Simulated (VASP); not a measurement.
# TiO2 (R-3m) in VASP: notebook

The runs below take TiO2 through relaxation of cell and atoms, with PBEsol.

All numbers are computed with VASP 6.6.1; they aren't measurements. Logs are shortened: lines on timing, memory, paths and dates and some standing lists are left out, and cuts for length are marked.

## (1) The cell of the first run

The structure is trigonal, space group R-3m (No. 166). The conventional cell has a = 2.995 Å, b = 2.995 Å, c = 20.945 Å, α = 90.00°, β = 90.00°, γ = 120.00°. Ti (site symmetry -3m) has 6 O at 1.98 Å within 2.6 Å. Within 2.6 Å of O (site symmetry 3m) lie 3 Ti at 1.98 Å and 3 O at 2.60 Å.

## (2) Relaxation of cell and atoms, PBEsol, target pressure 4 GPa, at which the enthalpy is minimised

File INCAR:

```
PREC     = Accurate       # precision mode
ENCUT    = 600            # plane-wave cutoff, eV
EDIFF    = 1E-7           # SCF threshold, eV
ISMEAR   = 0              # smearing method
SIGMA    = 0.01           # smearing width, eV
LREAL    = False          # projectors in reciprocal space
LASPH    = True           # aspherical terms in the spheres
NELM     = 100            # most SCF steps
ALGO     = Normal         # electronic algorithm
ISIF     = 3              # what is computed and relaxed
LWAVE    = False          # write WAVECAR
LCHARG   = False          # write CHGCAR
GGA      = PS             # functional
IBRION   = 2              # ionic algorithm
NSW      = 60             # ionic steps
EDIFFG   = -0.01          # ionic threshold
PSTRESS  = 40.0
```

File KPOINTS:

```
Automatic mesh
0
Gamma
  5 5 5
```

File POSCAR:

```
TiO2
1.0
    1.4973300000      0.8644800000      6.9815400000
   -1.4973300000      0.8644800000      6.9815400000
    0.0000000000     -1.7289700000      6.9815400000
Ti O
1 2
Direct
    0.0000000000      0.0000000000      0.0000000000
    0.6204700000      0.6204700000      0.6204700000
    0.3795300000      0.3795300000      0.3795300000
```

Potentials or basis: VASP PAW PBE potentials, release 64 (Ti_sv, O).

Started as:

```
cat potpaw_PBE.64/Ti_sv/POTCAR potpaw_PBE.64/O/POTCAR > POTCAR
mpirun -np 1 vasp_std > vasp.out
```

OUTCAR:

```text
PREC = Accurate
   ENCUT = 600
   EDIFF = 1E-7
   ISMEAR = 0
   LREAL = False
   LASPH = True
   NELM = 100
   ISIF = 3
   GGA = PS
   IBRION = 2
   NSW = 60
   EDIFFG = -0.01
   PSTRESS = 40.0

 ion  position               nearest neighbor table
   1  0.000  0.000  0.000-   2 1.98   3 1.98   2 1.98   2 1.98   3 1.98   3 1.98
   2  0.620  0.620  0.620-   1 1.98   1 1.98   1 1.98
   3  0.380  0.380  0.380-   1 1.98   1 1.98   1 1.98

  LATTYP: Found a trigonal (rhomboedric) cell.
 ALAT       =     7.1924421145
 COS(alpha) =     0.9133213184

  Lattice vectors:

 A1 = (   1.4973300000,   0.8644800000,   6.9815400000)
 A2 = (  -1.4973300000,   0.8644800000,   6.9815400000)
 A3 = (   0.0000000000,  -1.7289700000,   6.9815400000)

Analysis of symmetry for initial positions (statically):
=====================================================================
 Subroutine PRICEL returns:
 Original cell was already a primitive cell.

 Routine SETGRP: Setting up the symmetry group for a
 trigonal (rhombohedral) supercell.

 Subroutine GETGRP returns: Found 12 space group operations
 (whereof 12 operations were pure point group operations)
 out of a pool of 12 trial point group operations.

The static configuration has the point symmetry D_3d.

Analysis of symmetry for dynamics (positions and initial velocities):
=====================================================================
 Subroutine PRICEL returns:
 Original cell was already a primitive cell.

 Routine SETGRP: Setting up the symmetry group for a
 trigonal (rhombohedral) supercell.

 Subroutine GETGRP returns: Found 12 space group operations
 (whereof 12 operations were pure point group operations)
 out of a pool of 12 trial point group operations.

The dynamic configuration has the point symmetry D_3d.

 Subroutine INISYM returns: Found 12 space group operations
 (whereof 12 operations are pure point group operations),
 and found     1 'primitive' translations

----------------------------------------------------------------------------------------

                                     Primitive cell

  volume of cell :      54.2221

  direct lattice vectors                    reciprocal lattice vectors
     1.497330000  0.864480000  6.981540000     0.333927725  0.192793383  0.047745050
    -1.497330000  0.864480000  6.981540000    -0.333927725  0.192793383  0.047745050
     0.000000000 -1.728970000  6.981540000     0.000000000 -0.385586767  0.047744774

  length of vectors
     7.192442115  7.192442115  7.192443120     0.388531342  0.388531342  0.388531489

  position of ions in fractional coordinates (direct lattice)
     0.000000000  0.000000000  0.000000000
     0.620470000  0.620470000  0.620470000
     0.379530000  0.379530000  0.379530000

  ion indices of the primitive-cell ions
   primitive index   ion index
                 1           1
                 2           2
                 3           3

----------------------------------------------------------------------------------------

 KPOINTS: Automatic mesh

Automatic generation of k-mesh.
 Grid dimensions read from file:
 generate k-points for:    5    5    5

 Generating k-lattice:

  Cartesian coordinates                     Fractional coordinates (reciprocal lattice)
     0.066785545  0.038558677  0.009549010     0.200000000  0.000000000  0.000000000
    -0.066785545  0.038558677  0.009549010     0.000000000  0.200000000  0.000000000
     0.000000000 -0.077117353  0.009548955     0.000000000  0.000000000  0.200000000

  Length of vectors
     0.077706268  0.077706268  0.077706298

  Shift w.r.t. Gamma in fractional coordinates (k-lattice)
     0.000000000  0.000000000  0.000000000

 Subroutine IBZKPT returns following result:
 ===========================================

 Found     19 irreducible k-points:

 Following reciprocal coordinates:
            Coordinates               Weight
  0.000000  0.000000  0.000000      1.000000
  0.200000  0.000000 -0.000000      6.000000
  0.400000 -0.000000  0.000000      6.000000
  0.200000  0.200000 -0.000000      6.000000
  0.400000  0.200000 -0.000000     12.000000
 -0.400000  0.200000  0.000000     12.000000
[... 11 lines left out ...]
  0.400000  0.400000  0.400000      2.000000
 -0.400000  0.400000  0.400000      6.000000
   k-points           NKPTS =     19   k-points in BZ     NKDIM =     19   number of bands    NBANDS=     16
   number of dos      NEDOS =    301   number of ions     NIONS =      3
   total plane-waves  NPLWV = 216000
   dimension x,y,z NGX =    60 NGY =   60 NGZ =   60
   dimension x,y,z NGXF=   120 NGYF=  120 NGZF=  120
   ions per type =               1   2
   NGX,Y,Z   is equivalent  to a cutoff of  13.87, 13.87, 13.87 a.u.
   NGXF,Y,Z  is equivalent  to a cutoff of  27.74, 27.74, 27.74 a.u.
 SYSTEM =  unknown system
   PREC   = accura    normal or accurate (medium, high low for compatibility)
   ISTART =      0    job   : 0-new  1-cont  2-samecut
   ICHARG =      2    charge: 1-file 2-atom 10-const
   ISPIN  =      1    spin polarized calculation?
   LNONCOLLINEAR =      F non collinear calculations
   LSORBIT =      F    spin-orbit coupling
   LASPH  =      T    aspherical Exc in radial PAW
   ENCUT  =  600.0 eV  44.10 Ry    6.64 a.u.  14.37 14.37 14.37*2*pi/ulx,y,z
   NELM   =    100;   NELMIN=  2; NELMDL= -5     # of ELM steps
   EDIFF  = 0.1E-06   stopping-criterion for ELM
   LREAL  =      F    real-space projection
   EDIFFG = -.1E-01   stopping-criterion for IOM
   NSW    =     60    number of steps for IOM
   IBRION =      2    ionic relax: 0-MD 1-quasi-New 2-CG
   NFREE  =      1    steps in history (QN), initial steepest desc. (CG)
   ISIF   =      3    stress and relaxation
   ISYM   =      2    0-nonsym 1-usesym 2-fastsym
   POTIM  = 0.5000    time-step for ionic-motion
   TEBEG  =    0.0;   TEEND  =   0.0 temperature during run
   PSTRESS=   40.0 pullay stress
   NELECT =      24.0000    total number of electrons
   NUPDOWN=      -1.0000    fix difference up-down
   EMIN   =  10.00;   EMAX   =-10.00  energy-range for DOS
   EFERMI =   0.00;   METHOD = LEGACY
   ISMEAR =     0;   SIGMA  =   0.01  broadening in eV -4-tet -1-fermi 0-gaus
   EFERMI_NEDOS =   21; number of points for ismear=-14 and -15
   IALGO  =     38    algorithm
   IMIX   =      4    mixing-type and parameters
     AMIX     =   0.40;   BMIX     =  1.00
     AMIX_MAG =   1.60;   BMIX_MAG =  1.00
  volume/ion in A,a.u.               =      18.07       121.97
  Fermi-wavevector in a.u.,A,eV,Ry     =   1.247632  2.357682 21.178619  1.556585
  Thomas-Fermi vector in A             =   2.381755
   LORBIT       =      0    0 simple, 1 ext, 2 COOP (PROOUT), +10 PAW based schemes
   GGA     = PS    functional components
   LHFCALC =     F    Hartree Fock is set to
   AEXX    =    0.0000 exact exchange contribution
   IVDW    =     0    specifies the selected vdW correction
   LEPSILON=     F    determine dielectric tensor
   LRPA    =     F    only Hartree local field effects (RPA)
 conjugate gradient relaxation of ions
 non-spin polarized calculation
 Gauss-broadening in eV      SIGMA  =   0.01
  energy-cutoff  :      600.00
  volume of cell :       54.22
 maximum number of plane-waves:      1828
 NGX is ok and might be reduce to    60

--------------------------------------- Ionic step        1  -------------------------------------------

 number of electron      23.9999998 magnetization

 Free energy of the ion-electron system (eV)
  ---------------------------------------------------
  ext. energy  EPLUGINS =         0.00000000
  ---------------------------------------------------
  free energy    TOTEN  =       -27.63055820 eV

  energy without entropy =      -27.63055820  energy(sigma->0) =      -27.63055820

------------------------ aborting loop because EDIFF is reached ----------------------------------------

  FORCE on cell =-STRESS in cart. coord.  units (eV):
  Direction    XX          YY          ZZ          XY          YZ          ZX
  --------------------------------------------------------------------------------------
  -------------------------------------------------------------------------------------
  Total       -1.5925136     -1.5925116     -0.8540175      0.0000000      0.0000004      0.0000000
  in kB      -47.0562261    -47.0561668    -25.2348509      0.0000000      0.0000120      0.0000000
  external PRESSURE =     -79.7824146 kB  Pullay stress =      40.0000000 kB
[... 100 lines left out ...]
  energy  without entropy=      -27.6391602524  energy(sigma->0) =      -27.63916025

  enthalpy is  TOTEN    =       -26.3495586339 eV   P V=        1.2896016185

 E-fermi :  -0.0723     XC(G=0):  -8.6798

 val. band max:       -0.1782583303   @ k =   0.2000   0.0000  -0.0000
 cond. band min:       2.7743406280   @ k =   0.0000   0.0000   0.0000
 fundamental gap:      2.9525989583
 Fermi energy:        -0.0722976473

 k-point     1 :       0.0000    0.0000    0.0000
  band No.  band energies     occupation
      1     -55.9710      2.00000
      2     -32.3705      2.00000
      3     -32.0167      2.00000
      4     -32.0167      2.00000
      5     -17.5500      2.00000
      6     -15.7343      2.00000
[... 338 lines left out ...]
      3     -32.2863      2.00000
      4     -32.0696      2.00000
      5     -17.0193      2.00000
      6     -15.9814      2.00000
[... 8 lines left out ...]
     15       4.4058      0.00000
     16       6.2346      0.00000

 E-fermi :   0.3930     XC(G=0):  -8.9537

 val. band max:        0.1826293311   @ k =   0.2000   0.0000  -0.0000
 cond. band min:       3.0825096074   @ k =   0.0000   0.0000   0.0000
 fundamental gap:      2.8998802763
 Fermi energy:         0.3930346417

 k-point     1 :       0.0000    0.0000    0.0000
  band No.  band energies     occupation
      1     -55.6653      2.00000
      2     -32.0600      2.00000
      3     -31.7178      2.00000
      4     -31.7178      2.00000
      5     -17.1919      2.00000
      6     -15.3836      2.00000
[... 338 lines left out ...]
      3     -31.9779      2.00000
      4     -31.7687      2.00000
      5     -16.6678      2.00000
      6     -15.6313      2.00000
[... 8 lines left out ...]
     15       4.7089      0.00000
     16       6.5138      0.00000

 E-fermi :   1.1421     XC(G=0):  -9.5589

 val. band max:        1.0408339590   @ k =   0.2000   0.0000  -0.0000
 cond. band min:       3.8125620317   @ k =   0.0000   0.0000   0.0000
 fundamental gap:      2.7717280727
 Fermi energy:         1.1420615636

 k-point     1 :       0.0000    0.0000    0.0000
  band No.  band energies     occupation
      1     -54.9382      2.00000
      2     -31.3275      2.00000
      3     -31.0038      2.00000
      4     -31.0038      2.00000
      5     -16.4066      2.00000
      6     -14.5646      2.00000
[... 338 lines left out ...]
      3     -31.2483      2.00000
      4     -31.0513      2.00000
      5     -15.8788      2.00000
      6     -14.8358      2.00000
[... 8 lines left out ...]
     15       5.4533      0.00000
     16       7.2160      0.00000

[... ionic steps 4 to 25 ...]

--------------------------------------- Ionic step       26  -------------------------------------------

 number of electron      24.0000000 magnetization

------------------------ aborting loop because EDIFF is reached ----------------------------------------
[... 73 lines left out ...]
--------------------------------------- Ionic step       28  -------------------------------------------

 number of electron      24.0000000 magnetization

 Free energy of the ion-electron system (eV)
  ---------------------------------------------------
  ext. energy  EPLUGINS =         0.00000000
  ---------------------------------------------------
  free energy    TOTEN  =       -27.61869216 eV

  energy without entropy =      -27.61869216  energy(sigma->0) =      -27.61869216

 E-fermi :   3.1469     XC(G=0): -10.7043

 val. band max:        2.9612507111   @ k =   0.2000   0.0000  -0.0000
 cond. band min:       5.4327598401   @ k =   0.0000   0.0000   0.0000
 fundamental gap:      2.4715091290
 Fermi energy:         3.1469000131

 k-point     1 :       0.0000    0.0000    0.0000
  band No.  band energies     occupation
      1     -53.3047      2.00000
      2     -29.7015      2.00000
      3     -29.3777      2.00000
      4     -29.3777      2.00000
      5     -14.9384      2.00000
      6     -12.8454      2.00000
[... 384 lines left out ...]
  energy  without entropy=      -27.6186921605  energy(sigma->0) =      -27.61869216

  enthalpy is  TOTEN    =       -26.7438903532 eV   P V=        0.8748018073

 reached required accuracy - stopping structural energy minimisation
```

Wall time 26 min (1 thread of AMD EPYC 9R45 (Zen 5), shared host); peak memory 0.53 GiB.

What came out:

| Item | Value |
| --- | --- |
| Free energy | -27.6187 eV |
| Relaxed volume | 11.68 Å³/atom |
| Relaxed cell | a = 4.981 Å, b = 4.981 Å, c = 4.981 Å, α = 34.33°, β = 34.33°, γ = 34.33° |
| Space group after relaxing (to 0.1 Å) | R-3m (No. 166) |
| Energy change on relaxing (the run minimises the enthalpy) | +4.0 meV/atom |
| Ionic steps | 28 |
| Pressure after relaxing | 4.0 GPa |
| Band gap on the k mesh | 2.47 eV (least direct gap 2.75 eV) |

Forces on the atoms (eV/Å):
```
Ti   0.000  0.000  0.000
O    0.000  0.000  0.003
O    0.000  0.000 -0.003
```

Step by step:
| step | energy change (eV) | largest force (eV/Å) | pressure (GPa) | volume (Å³) |
| --- | --- | --- | --- | --- |
| 1 | 0.0000 | 0.3984 | -3.98 | 54.22 |
| 2 | 0.3262 | 2.2802 | 20.42 | 47.46 |
| 3 | -0.0086 | 0.4442 | 3.26 | 51.65 |
| 4 | -0.0072 | 0.4656 | 3.46 | 51.60 |
| 5 | -0.0084 | 0.3338 | 3.51 | 50.84 |
| 6 | 0.0077 | 0.0333 | 3.78 | 48.61 |
| 7 | 0.1181 | 0.6564 | 5.32 | 44.31 |
| 8 | 0.0386 | 0.2297 | 4.60 | 46.86 |
| 9 | 0.0349 | 0.2479 | 4.37 | 46.59 |
| 10 | 0.0243 | 0.2921 | 3.72 | 45.79 |
| 11 | 0.0056 | 0.3397 | 2.59 | 44.17 |
| 12 | -0.0226 | 0.2758 | 1.08 | 40.82 |
| 13 | 0.0976 | 0.1959 | 4.07 | 33.75 |
| 14 | -0.0222 | 0.3490 | 3.51 | 37.98 |
| 15 | 0.0076 | 0.4293 | 3.78 | 35.89 |
| 16 | 0.0292 | 0.4366 | 4.09 | 35.17 |
| 17 | 0.1055 | 0.5304 | 1.15 | 33.53 |
| 18 | 0.0371 | 0.2565 | 3.50 | 34.75 |
| 19 | 0.0234 | 0.1050 | 4.51 | 34.68 |
| 20 | 0.0226 | 0.0313 | 4.99 | 34.65 |
| 21 | 0.0150 | 0.1562 | 2.84 | 34.97 |
| 22 | 0.0188 | 0.0488 | 4.07 | 34.78 |
| 23 | 0.0174 | 0.0352 | 4.04 | 34.83 |
| 24 | 0.0134 | 0.0056 | 3.92 | 34.99 |
| 25 | 0.0130 | 0.0209 | 4.22 | 35.00 |
| 26 | 0.0130 | 0.0201 | 4.20 | 35.00 |
| 27 | 0.0108 | 0.0266 | 3.82 | 35.08 |
| 28 | 0.0119 | 0.0027 | 4.02 | 35.04 |

Final structure:
```xyz
3
Lattice="1.4697 0.8485 4.6827 -1.4697 0.8485 4.6827 0.0000 -1.6971 4.6827" Properties=species:S:1:pos:R:3 pbc="T T T"
Ti    0.0000    0.0000    0.0000
O     0.0000    0.0000    8.4011
O     0.0000    0.0000    5.6468
```

Levels at points of the mesh, in eV from the valence-band top:
```csv
k point,band 8,band 9,band 10,band 11,band 12,band 13,band 14,band 15,band 16
"(0.00, 0.00, 0.00)",-4.06,-4.06,-0.55,-0.55,-0.28,2.47,2.47,4.19,6.93
```

Caveat: the k points lie up to 0.50 Å⁻¹ apart in the final cell; the cell is relaxed towards a set pressure, so the run minimises the enthalpy, not the energy; the volume moved by over 15 % at a fixed basis, so the end points are rough; the PAW data sets were made with another functional, which shifts forces and pressure a little. A k mesh can miss the band edges.

[end of part 1 of 3]
